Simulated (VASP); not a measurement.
Input of a VASP 6.6.1 run:

File INCAR:

```
SYSTEM = ZnS
PREC     = Accurate       ! precision mode
ENCUT    = 500            ! plane-wave cutoff, eV
EDIFF    = 1E-8           ! SCF threshold, eV
ISMEAR   = 0              ! smearing method
SIGMA    = 0.01           ! smearing width, eV
LREAL    = .FALSE.        ! projectors in reciprocal space
LASPH    = .TRUE.         ! aspherical terms in the spheres
NELM     = 120            ! most SCF steps
ALGO     = Normal         ! electronic algorithm
ISIF     = 2              ! what is computed and relaxed
LWAVE    = .FALSE.        ! write WAVECAR
LCHARG   = .FALSE.        ! write CHGCAR
GGA      = PE             ! functional
NBANDS   = 16             ! bands
IBRION   = 8              ! ionic algorithm
NSW      = 1              ! ionic steps
LEPSILON = .TRUE.         ! dielectric tensor by DFPT
GGA_COMPAT= .FALSE.
```

File KPOINTS:

```
Automatic mesh
0
G
  6 6 6
  0 0 0
```

File POSCAR:

```
ZnS
1.0
    0.0000000000      2.7211787028      2.7211787028
    2.7211787028      0.0000000000      2.7211787028
    2.7211787028      2.7211787028      0.0000000000
Zn S
1 1
Direct
    0.0000000000      0.0000000000      0.0000000000
    0.2500000000      0.2500000000      0.2500000000
```

Potentials or basis: VASP PAW PBE potentials, release 64 (Zn, S).

Launch:

```console
$ cat potpaw_PBE.64/Zn/POTCAR potpaw_PBE.64/S/POTCAR > POTCAR
$ mpirun -np 1 vasp_std > vasp.out
```

(1) Predict the electronic dielectric tensor (diagonal).

(2) What does it give for the Born charges (mean of the diagonal)?

(3) What does it give for the highest phonon frequency at Γ, LO-TO splitting left out?

## Answers

(1) 6.35.

(2) Zn +2.09; S -2.09 e.

(3) 261 cm⁻¹.

Time and hardware: the PBE phonon run behind this took 7.2 min on one MPI rank of Intel Xeon 8259CL. The host was shared with other jobs.
